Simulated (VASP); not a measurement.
# SiO2 (P1) in VASP: further runs, part 2 of 2

VASP 6.6.1. The steps go on from the part before.

## Step 4: Single point, PBE

Contents of INCAR:

```
SYSTEM = SiO2
ALGO = Normal
EDIFF = 1E-6
ENCUT = 520
GGA = PE
ISIF = 2
ISMEAR = 0
LASPH = .True.
LCHARG = .False.
LREAL = .False.
LWAVE = .False.
NBANDS = 34
NELM = 100
PREC = Accurate
SIGMA = 0.02
```

Contents of KPOINTS:

```
k-points
0
Gamma
  2 2 2
  0 0 0
```

Contents of POSCAR:

```
SiO2
1.0
    4.9414362900      0.0017556296      0.0217624014
   -2.4691977252      4.3969673079     -0.0430083332
    0.0238301798     -0.0406220501      5.6226545931
Si O
3 6
Direct
    0.0157190752      0.4910415530      0.3370872053
    0.5306081036      0.5017423402      0.6810252178
    0.5109991829     -0.0141368192     -0.0003955015
    0.6035022957      0.7895071525      0.8279628815
    0.8008572412      0.5668759062      0.5059419357
    0.7834335528      0.2076855126      0.1690302533
    0.3938299317      0.1880652067      0.8367418213
    0.2088984672      0.4324096912      0.4846871167
    0.2211813280      0.8080763914      0.1666308723
```

Potentials or basis: VASP PAW PBE potentials, release 64 (Si, O).

Launch:

```sh
> cat potpaw_PBE.64/Si/POTCAR potpaw_PBE.64/O/POTCAR > POTCAR
> mpirun -np 1 vasp_std > vasp.out
```

OUTCAR:

```text
SYSTEM = SiO2
   EDIFF = 1E-6
   ENCUT = 520
   GGA = PE
   ISIF = 2
   ISMEAR = 0
   LASPH = .True.
   LREAL = .False.
   NELM = 100
   PREC = Accurate

 ion  position               nearest neighbor table
   1  0.016  0.491  0.337-   8 1.41   5 1.59   6 1.62   9 1.72   2 3.09
   2  0.531  0.502  0.681-   4 1.54   5 1.56   7 1.65   8 1.83   3 3.04   1 3.09   3 3.15
   3  0.511  0.986  1.000-   6 1.58   9 1.58   4 1.59   7 1.68   2 3.04   2 3.15
   4  0.604  0.790  0.828-   2 1.54   3 1.59
   5  0.801  0.567  0.506-   2 1.56   1 1.59
   6  0.783  0.208  0.169-   3 1.58   1 1.62
   7  0.394  0.188  0.837-   2 1.65   3 1.68
   8  0.209  0.432  0.485-   1 1.41   2 1.83
   9  0.221  0.808  0.167-   3 1.58   1 1.72

  LATTYP: Found a triclinic cell.
 ALAT       =     4.9414845231
 B/A-ratio  =     1.7446778183
 C/A-ratio  =     1.1378871680
 COS(alpha) =     0.0000168469
 COS(beta)  =     0.0086393533
 COS(gamma) =     0.8600987703

  Lattice vectors:

 A1 = (   4.9414362900,   0.0017556296,   0.0217624014)
 A2 = (   7.4136748548,   4.4004785671,   0.0005164696)
 A3 = (   0.0238301798,  -0.0406220501,   5.6226545931)

Analysis of symmetry for initial positions (statically):
=====================================================================
 Subroutine PRICEL returns:
 Original cell was already a primitive cell.

 Routine SETGRP: Setting up the symmetry group for a
 triclinic supercell.

 Subroutine GETGRP returns: Found  1 space group operations
 (whereof  1 operations were pure point group operations)
 out of a pool of  2 trial point group operations.

The static configuration has the point symmetry C_1 .

Analysis of symmetry for dynamics (positions and initial velocities):
=====================================================================
 Subroutine PRICEL returns:
 Original cell was already a primitive cell.

 Routine SETGRP: Setting up the symmetry group for a
 triclinic supercell.

 Subroutine GETGRP returns: Found  1 space group operations
 (whereof  1 operations were pure point group operations)
 out of a pool of  2 trial point group operations.

The dynamic configuration has the point symmetry C_1 .

 Subroutine INISYM returns: Found  1 space group operations
 (whereof  1 operations are pure point group operations),
 and found     1 'primitive' translations

----------------------------------------------------------------------------------------

                                     Primitive cell

  volume of cell :     122.1809

  direct lattice vectors                    reciprocal lattice vectors
     4.941436290  0.001755630  0.021762401     0.202330104  0.113621827 -0.000036639
    -2.469197725  4.396967308 -0.043008333    -0.000088028  0.227396122  0.001643244
     0.023830180 -0.040622050  5.622654593    -0.000783789  0.001299608  0.177864646

  length of vectors
     4.941484523  5.043025742  5.622851830     0.232050408  0.227402076  0.177871121

  position of ions in fractional coordinates (direct lattice)
     0.015719075  0.491041553  0.337087205
     0.530608104  0.501742340  0.681025218
     0.510999183  0.985863181  0.999604498
[... 50 lines left out ...]
  0.500000  0.500000  0.000000      1.000000
 -0.000000  0.000000  0.500000      1.000000
  0.500000  0.000000  0.500000      1.000000
 -0.000000  0.500000  0.500000      1.000000
  0.500000  0.500000  0.500000      1.000000
   k-points           NKPTS =      8   k-points in BZ     NKDIM =      8   number of bands    NBANDS=     34
   number of dos      NEDOS =    301   number of ions     NIONS =      9
   total plane-waves  NPLWV =  67200
   dimension x,y,z NGX =    40 NGY =   40 NGZ =   42
   dimension x,y,z NGXF=    80 NGYF=   80 NGZF=   84
   ions per type =               3   6
   NGX,Y,Z   is equivalent  to a cutoff of  13.46, 13.19, 12.42 a.u.
   NGXF,Y,Z  is equivalent  to a cutoff of  26.91, 26.37, 24.84 a.u.
 SYSTEM =  SiO2
   PREC   = accura    normal or accurate (medium, high low for compatibility)
   ISTART =      0    job   : 0-new  1-cont  2-samecut
   ICHARG =      2    charge: 1-file 2-atom 10-const
   ISPIN  =      1    spin polarized calculation?
   LNONCOLLINEAR =      F non collinear calculations
   LSORBIT =      F    spin-orbit coupling
   LASPH  =      T    aspherical Exc in radial PAW
   ENCUT  =  520.0 eV  38.22 Ry    6.18 a.u.   9.19  9.38 10.45*2*pi/ulx,y,z
   NELM   =    100;   NELMIN=  2; NELMDL= -5     # of ELM steps
   EDIFF  = 0.1E-05   stopping-criterion for ELM
   LREAL  =      F    real-space projection
   EDIFFG = 0.1E-04   stopping-criterion for IOM
   NSW    =      0    number of steps for IOM
   IBRION =     -1    ionic relax: 0-MD 1-quasi-New 2-CG
   NFREE  =      0    steps in history (QN), initial steepest desc. (CG)
   ISIF   =      2    stress and relaxation
   ISYM   =      2    0-nonsym 1-usesym 2-fastsym
   POTIM  = 0.5000    time-step for ionic-motion
   TEBEG  =    0.0;   TEEND  =   0.0 temperature during run
   PSTRESS=    0.0 pullay stress
   NELECT =      48.0000    total number of electrons
   NUPDOWN=      -1.0000    fix difference up-down
   EMIN   =  10.00;   EMAX   =-10.00  energy-range for DOS
   EFERMI =   0.00;   METHOD = LEGACY
   ISMEAR =     0;   SIGMA  =   0.02  broadening in eV -4-tet -1-fermi 0-gaus
   EFERMI_NEDOS =   21; number of points for ismear=-14 and -15
   IALGO  =     38    algorithm
   IMIX   =      4    mixing-type and parameters
     AMIX     =   0.40;   BMIX     =  1.00
     AMIX_MAG =   1.60;   BMIX_MAG =  1.00
  volume/ion in A,a.u.               =      13.58        91.61
  Fermi-wavevector in a.u.,A,eV,Ry     =   1.199004  2.265790 19.559891  1.437611
  Thomas-Fermi vector in A             =   2.334878
   LORBIT       =      0    0 simple, 1 ext, 2 COOP (PROOUT), +10 PAW based schemes
   GGA     = PE    functional components
   LHFCALC =     F    Hartree Fock is set to
   AEXX    =    0.0000 exact exchange contribution
   IVDW    =     0    specifies the selected vdW correction
   LEPSILON=     F    determine dielectric tensor
   LRPA    =     F    only Hartree local field effects (RPA)
 non-spin polarized calculation
 Gauss-broadening in eV      SIGMA  =   0.02
  energy-cutoff  :      520.00
  volume of cell :      122.18
 maximum number of plane-waves:      3306
 NGX is ok and might be reduce to    40
   NGX = 19   NGY = 19   NGZ = 21

 number of electron      48.0000004 magnetization

 Free energy of the ion-electron system (eV)
  ---------------------------------------------------
  ext. energy  EPLUGINS =         0.00000000
  ---------------------------------------------------
  free energy    TOTEN  =       -69.15198834 eV

  energy without entropy =      -69.15198834  energy(sigma->0) =      -69.15198834

 E-fermi :   0.8839     XC(G=0):  -8.7384

 val. band max:        0.7872684901   @ k =  -0.0000   0.0000   0.5000
 cond. band min:       6.1189028055   @ k =   0.0000   0.0000   0.0000
 fundamental gap:      5.3316343154
 Fermi energy:         0.8839264220

 k-point     1 :       0.0000    0.0000    0.0000
  band No.  band energies     occupation
      1     -19.0461      2.00000
      2     -17.9475      2.00000
      3     -17.3747      2.00000
      4     -16.8432      2.00000
      5     -16.6550      2.00000
      6     -16.3318      2.00000
[... 285 lines left out ...]
     33      11.8799      0.00000
     34      12.5819      0.00000

------------------------ aborting loop because EDIFF is reached ----------------------------------------

  FORCE on cell =-STRESS in cart. coord.  units (eV):
  Direction    XX          YY          ZZ          XY          YZ          ZX
  --------------------------------------------------------------------------------------
  -------------------------------------------------------------------------------------
  Total       14.3124457      3.2356340      7.9250296     -2.8194035      3.0112763      0.9070865
  in kB      187.6812942     42.4293645    103.9221274    -36.9712709     39.4873276     11.8947645
  external PRESSURE =     111.3442620 kB  Pullay stress =       0.0000000 kB

 VOLUME and BASIS-vectors are now :
 -----------------------------------------------------------------------------
  energy-cutoff  :      520.00
  volume of cell :      122.18
      direct lattice vectors                 reciprocal lattice vectors
     4.941436290  0.001755630  0.021762401     0.202330104  0.113621827 -0.000036639
    -2.469197725  4.396967308 -0.043008333    -0.000088028  0.227396122  0.001643244
     0.023830180 -0.040622050  5.622654593    -0.000783789  0.001299608  0.177864646

 POSITION                                       TOTAL-FORCE (eV/Angst)
 -----------------------------------------------------------------------------------
     -1.12677      2.14543      1.87455        -7.188975      3.256550     -7.531834
      1.39929      2.17941      3.81914        -2.696885     -4.069470     -2.208762
      0.11460      4.29510      5.58915        -2.145374      1.685708     -0.428306
      1.05245      3.43886      4.63453        -0.037175      1.572327      1.081642
      2.56971      2.47339      2.83778        -0.319849      0.816761     -0.135052
      3.36250      0.90770      0.95852         1.351331      0.809682      0.072930
      1.50166      0.79362      4.70519         0.777137      0.793831     -0.552260
     -0.02390      1.88197      2.71118        11.425576     -1.900042      8.244382
     -0.89838      3.54670      0.90697        -1.165786     -2.965347      1.457260
 -----------------------------------------------------------------------------------
    total drift:                                0.000620      0.000281      0.000792

  FREE ENERGIE OF THE ION-ELECTRON SYSTEM (eV)
  ---------------------------------------------------
  free  energy   TOTEN  =       -69.1519883367 eV

  energy  without entropy=      -69.1519883367  energy(sigma->0) =      -69.15198834
```

Run time: 19 s. Hardware: 1 thread of Intel Xeon 6975P-C (Granite Rapids), shared host; peak memory 0.23 GiB.

What came out:

```
Free energy            : -69.1520 eV
Pressure               : 11.1 GPa
Largest force          : 14.217 eV/Å
Band gap on the k mesh : 5.33 eV, indirect (least direct gap 5.49 eV)
```

Forces in eV/Å, atoms in the order of the input:
```
Si  -7.189  3.257 -7.532
Si  -2.697 -4.069 -2.209
Si  -2.145  1.686 -0.428
O   -0.037  1.572  1.082
O   -0.320  0.817 -0.135
O    1.351  0.810  0.073
O    0.777  0.794 -0.552
O   11.426 -1.900  8.244
O   -1.166 -2.965  1.457
```

Caveat: the k points lie up to 0.73 Å⁻¹ apart; forces of over 1 eV/Å act on the atoms, so gaps and moduli don't describe the material at rest. A k mesh can miss the band edges.

## Step 5: Single point, PBE

Contents of INCAR:

```
SYSTEM = SiO2
PREC     = Accurate       ! precision mode
ENCUT    = 520            ! plane-wave cutoff, eV
EDIFF    = 1E-6           ! SCF threshold, eV
ISMEAR   = 0              ! smearing method
SIGMA    = 0.02           ! smearing width, eV
LREAL    = .False.        ! projectors in reciprocal space
LASPH    = .True.         ! aspherical terms in the spheres
NELM     = 60             ! most SCF steps
ALGO     = Normal         ! electronic algorithm
ISIF     = 2              ! what is computed and relaxed
LWAVE    = .False.        ! write WAVECAR
LCHARG   = .True.         ! write CHGCAR
GGA      = PE             ! functional
LELF     = .True.         ! ELF
LVHAR    = .True.       
NBANDS   = 34             ! bands
```

Contents of KPOINTS:

```
Automatic mesh
0
Gamma
  4 4 2
  0 0 0
```

POSCAR is that of step 4.

Potentials or basis: VASP PAW PBE potentials, release 64 (Si, O).

Launch:

```sh
> cat potpaw_PBE.64/Si/POTCAR potpaw_PBE.64/O/POTCAR > POTCAR
> mpirun -np 1 vasp_std > vasp.out
```

OUTCAR:

```text
SYSTEM = SiO2
   PREC = Accurate
   ENCUT = 520
   EDIFF = 1E-6
   ISMEAR = 0
   LREAL = .False.
   LASPH = .True.
   NELM = 60
   ISIF = 2
   GGA = PE

 ion  position               nearest neighbor table
   1  0.016  0.491  0.337-   8 1.41   5 1.59   6 1.62   9 1.72   2 3.09
   2  0.531  0.502  0.681-   4 1.54   5 1.56   7 1.65   8 1.83   3 3.04   1 3.09   3 3.15
   3  0.511  0.986  1.000-   6 1.58   9 1.58   4 1.59   7 1.68   2 3.04   2 3.15
   4  0.604  0.790  0.828-   2 1.54   3 1.59
   5  0.801  0.567  0.506-   2 1.56   1 1.59
   6  0.783  0.208  0.169-   3 1.58   1 1.62
   7  0.394  0.188  0.837-   2 1.65   3 1.68
   8  0.209  0.432  0.485-   1 1.41   2 1.83
   9  0.221  0.808  0.167-   3 1.58   1 1.72

  LATTYP: Found a triclinic cell.
 ALAT       =     4.9414845231
 B/A-ratio  =     1.7446778183
 C/A-ratio  =     1.1378871680
 COS(alpha) =     0.0000168469
 COS(beta)  =     0.0086393533
 COS(gamma) =     0.8600987703

  Lattice vectors:

 A1 = (   4.9414362900,   0.0017556296,   0.0217624014)
[... 192 lines left out ...]
 Fermi energy:         0.8835223718

 k-point     1 :       0.0000    0.0000    0.0000
  band No.  band energies     occupation
      1     -19.0464      2.00000
      2     -17.9478      2.00000
      3     -17.3753      2.00000
      4     -16.8440      2.00000
      5     -16.6551      2.00000
      6     -16.3324      2.00000
[... 729 lines left out ...]
     33      11.8797      0.00000
     34      12.5795      0.00000

------------------------ aborting loop because EDIFF is reached ----------------------------------------

  FORCE on cell =-STRESS in cart. coord.  units (eV):
  Direction    XX          YY          ZZ          XY          YZ          ZX
  --------------------------------------------------------------------------------------
  -------------------------------------------------------------------------------------
  Total       14.3346324      3.2572271      7.9248049     -2.8129382      3.0075191      0.9086172
  in kB      187.9722320     42.7125186    103.9191819    -36.8864900     39.4380590     11.9148363
  external PRESSURE =     111.5346442 kB  Pullay stress =       0.0000000 kB

 VOLUME and BASIS-vectors are now :
 -----------------------------------------------------------------------------
  energy-cutoff  :      520.00
  volume of cell :      122.18
      direct lattice vectors                 reciprocal lattice vectors
     4.941436290  0.001755630  0.021762401     0.202330104  0.113621827 -0.000036639
    -2.469197725  4.396967308 -0.043008333    -0.000088028  0.227396122  0.001643244
     0.023830180 -0.040622050  5.622654593    -0.000783789  0.001299608  0.177864646

 POSITION                                       TOTAL-FORCE (eV/Angst)
 -----------------------------------------------------------------------------------
     -1.12677      2.14543      1.87455        -7.191035      3.257608     -7.535692
      1.39929      2.17941      3.81914        -2.698309     -4.070057     -2.209298
      0.11460      4.29510      5.58915        -2.144406      1.685002     -0.431241
      1.05245      3.43886      4.63453        -0.040958      1.570760      1.082382
      2.56971      2.47339      2.83778        -0.316912      0.799295     -0.139983
      3.36250      0.90770      0.95852         1.336792      0.815395      0.072628
      1.50166      0.79362      4.70519         0.780350      0.795380     -0.551367
     -0.02390      1.88197      2.71118        11.427285     -1.882311      8.253350
     -0.89838      3.54670      0.90697        -1.152806     -2.971071      1.459220
 -----------------------------------------------------------------------------------
    total drift:                                0.000674      0.000247      0.000801

  FREE ENERGIE OF THE ION-ELECTRON SYSTEM (eV)
  ---------------------------------------------------
  free  energy   TOTEN  =       -69.1566844259 eV

  energy  without entropy=      -69.1566844259  energy(sigma->0) =      -69.15668443
```

OSZICAR:

```text
N       E                     dE             d eps       ncg     rms          rms(c)
DAV:   1     0.288288824664E+03    0.28829E+03   -0.24941E+04  1360   0.129E+03
DAV:   2    -0.596212110841E+02   -0.34791E+03   -0.33454E+03  1758   0.303E+02
DAV:   3    -0.795733029145E+02   -0.19952E+02   -0.19865E+02  1752   0.770E+01
DAV:   4    -0.797955730287E+02   -0.22227E+00   -0.22207E+00  1672   0.908E+00
DAV:   5    -0.797988019874E+02   -0.32290E-02   -0.32269E-02  1750   0.108E+00    0.272E+01
DAV:   6    -0.692250083084E+02    0.10574E+02   -0.36457E+01  1572   0.328E+01    0.131E+01
DAV:   7    -0.691670072026E+02    0.58001E-01   -0.12306E+00  1704   0.578E+00    0.467E+00
DAV:   8    -0.691457456799E+02    0.21262E-01   -0.80789E-02  1704   0.198E+00    0.193E+00
DAV:   9    -0.691545189216E+02   -0.87732E-02   -0.36752E-02  1552   0.131E+00    0.338E-01
DAV:  10    -0.691558452159E+02   -0.13263E-02   -0.26710E-03  1720   0.345E-01    0.188E-01
DAV:  11    -0.691565208949E+02   -0.67568E-03   -0.58264E-04  1472   0.171E-01    0.696E-02
DAV:  12    -0.691566447442E+02   -0.12385E-03   -0.10035E-04  1648   0.744E-02    0.205E-02
DAV:  13    -0.691566811320E+02   -0.36388E-04   -0.29738E-05  1464   0.365E-02    0.110E-02
DAV:  14    -0.691566841209E+02   -0.29889E-05   -0.40408E-06  1544   0.149E-02    0.629E-03
DAV:  15    -0.691566844259E+02   -0.30497E-06   -0.71835E-07  1088   0.550E-03
   1 F= -.69156684E+02 E0= -.69156684E+02  d E =-.185401E-13
```

Run time: 40 s. Hardware: 1 thread of Intel Xeon 6975P-C (Granite Rapids), shared host; peak memory 0.25 GiB.

What came out:

- Free energy: -69.1567 eV
- Pressure: 11.2 GPa
- Largest force: 14.221 eV/Å
- Band gap on the k mesh: 5.33 eV, indirect (least direct gap 5.49 eV)

Forces in eV/Å, atoms in the order of the input:
```
Si  -7.191  3.258 -7.536
Si  -2.698 -4.070 -2.209
Si  -2.144  1.685 -0.431
O   -0.041  1.571  1.082
O   -0.317  0.799 -0.140
O    1.337  0.815  0.073
O    0.780  0.795 -0.551
O   11.427 -1.882  8.253
O   -1.153 -2.971  1.459
```

Caveat: the k points lie up to 0.56 Å⁻¹ apart; forces of over 1 eV/Å act on the atoms, so gaps and moduli don't describe the material at rest.

## Step 6: Summary

| k mesh | gap on the mesh (eV) | pressure (GPa) | largest force (eV/Å) |
| --- | --- | --- | --- |
| 1 × 1 × 1 | 5.44 | 10.5 | 13.94 |
| 2 × 2 × 1 | 5.37 | 11.0 | 14.22 |
| 2 × 2 × 2 | 5.33 | 11.1 | 14.22 |
| 4 × 4 × 2 | 5.33 | 11.2 | 14.22 |

Alike in all rows: task single point; level PBE; potentials or basis VASP PAW PBE potentials, release 64 (Si, O); no spin polarisation; cell as given; cutoff (eV) 520; smearing gaussian 0.02 eV.

Caveats: all runs use coarse meshes; forces of over 1 eV/Å act on the atoms, so gaps and moduli don't describe the material at rest.

Absolute energies hang on the potentials; compare differences alone.
